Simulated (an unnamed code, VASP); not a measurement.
## Two plane-wave programs on Ru

```
Ru
1.0
     2.68968    0.00000    0.00000
    -1.34484    2.32934    0.00000
     0.00000    0.00000    4.25238
Ru
2
Direct
  0.30131 0.70672 0.25000
  0.69869 0.29328 0.75000
```

Change from the starting cell: mode 4 frozen in at -0.140 Å and mode 5 at +0.093 Å (largest displacements).

Alike in both runs: task single point; functional PBEsol; k mesh 18 × 18 × 10; occupations gaussian, width 0.15 eV; no spin polarisation.

|  | VASP | unnamed code |
| --- | --- | --- |
| version | VASP 6.6.1 | unnamed code |
| potentials or method | VASP PAW PBE potentials, release 64 (Ru_pv) | scalar-relativistic, plane waves, PAW |
| plane-wave cutoff (eV) | 520 | 420 |
| valence electrons in the cell | 28 | 32 |

|  | VASP | unnamed code | unnamed code less VASP |
| --- | --- | --- | --- |
| gap on the k mesh at the Fermi level (eV) | none | none | - |
| pressure (GPa) | 5.1 | 5.2 | +0.09 |
| traceless stress, the component that is largest in VASP (GPa) | -7.60 | -7.58 | +0.018 |
| rms of the force components (eV/Å) | 1.434 | 1.437 | +0.0034 |

VASP's potentials were made for PBE, not for PBEsol, and the unnamed code warns of the same on its side. Atom by atom the forces differ by 0.003 eV/Å (rms over components). A gap of «none» marks a metal or a gap that the smearing closes. VASP's potentials hold 28 valence electrons a cell and the unnamed code's 32, so a difference there can come from the potentials and not from the codes.

How long it took:

- unnamed code: 12 s of wall time on 1 thread of an Intel Xeon 6975P-C (Granite Rapids), started by `dft run input.yaml --threads 1 --pin off --max-ram 2048MiB --backend cpu --events-out ev --progress --plain --runs-dir out`.

Each run was timed once on a shared host, so it is rough. A run may also have computed things that aren't shown. The unnamed code was a development build. These times show the scale of the cost.
